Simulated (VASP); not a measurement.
A run of VASP 6.6.1:

File INCAR:

```
PREC = Accurate
ENCUT = 520
EDIFF = 1E-6
ISMEAR = -1
SIGMA = 0.05
LREAL = F
LASPH = T
NELM = 80
ALGO = Normal
ISIF = 2
LWAVE = F
LCHARG = T
GGA = PE
LELF = T
LVHAR = T
NBANDS = 14
```

The input KPOINTS:

```
Automatic mesh
0
Gamma
  17 17 5
```

The input POSCAR:

```
Br
1.0
    3.0197019920      0.0000000000      0.0000000000
   -1.5098509960      2.6151386370      0.0000000000
    0.0000000000      0.0000000000      9.2393236821
Br
2
Direct
    0.3333333333      0.6666666667      0.2500000000
    0.6666666667      0.3333333333      0.7500000000
```

Potentials or basis: VASP PAW PBE potentials, release 64 (Br).

Command:

```bash
$ cat potpaw_PBE.64/Br/POTCAR > POTCAR
$ mpirun -np 1 vasp_std > vasp.out
```

Hardware: 1 thread of Intel Xeon 8481C, with other jobs on the host.

Estimate the wall time of this run.

Run time: 50 s on 1 thread of Intel Xeon 8481C (shared host), peak memory 0.23 GiB. Counts: scf iterations 11, k points 99.
